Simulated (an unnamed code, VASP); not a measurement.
Ti3O4: VASP beside the unnamed code

```
CELL_PARAMETERS angstrom
2.91282 -4.03035 0.00000
2.91282 4.03035 0.00000
0.00000 0.00000 2.96903
ATOMIC_POSITIONS crystal
Ti 0.99631 0.00369 0.50000
Ti 0.50688 0.00247 0.00000
Ti 0.99753 0.49312 0.00000
O 0.76510 0.76046 0.00000
O 0.25548 0.74452 0.50000
O 0.23954 0.23490 0.00000
O 0.73773 0.26227 0.50000
```

Alike in both runs: task single point; functional PBEsol; k mesh 8 × 8 × 14; occupations gaussian, width 0.15 eV; no spin polarisation.

|  | VASP | unnamed code |
| --- | --- | --- |
| version | VASP 6.6.1 | unnamed code |
| potentials or method | VASP PAW PBE potentials, release 64 (Ti_sv, O) | scalar-relativistic, plane waves, PAW |
| plane-wave cutoff (eV) | 520 | 420 |
| valence electrons in the cell | 60 | 60 |

|  | VASP | unnamed code | unnamed code less VASP |
| --- | --- | --- | --- |
| gap on the k mesh at the Fermi level (eV) | none | none | - |
| pressure (GPa) | 0.8 | 0.0 | -0.76 |
| traceless stress, the component that is largest in VASP (GPa) | -0.78 | -0.69 | +0.090 |
| rms of the force components (eV/Å) | 0.076 | 0.080 | +0.0043 |

VASP's potentials were made for PBE, not for PBEsol. Atom by atom the forces differ by 0.012 eV/Å (rms over components). A gap of «none» marks a metal or a gap that the smearing closes. With one functional, cell and mesh, what is left measures potentials, basis and numerics.

Time and hardware:

|  | VASP | unnamed code |
| --- | --- | --- |
| wall time | not given | 42 s |
| run on | 1 core | 2 threads |
| processor | Intel Xeon Platinum 8488C (Sapphire Rapids) | Intel Xeon at 2.5 GHz (Skylake/Cascade Lake) |
| launch command | `mpirun -np 1 vasp_std > vasp.out` | `dft run input.yaml --threads 2 --pin off --max-ram 5120MiB --backend cpu --events-out ev --progress --plain --runs-dir out` |

Each time is that of a single run on a host shared with other jobs, which can slow it. A time includes anything else that the run computed. The unnamed code was a development build. These times show the scale of the cost.
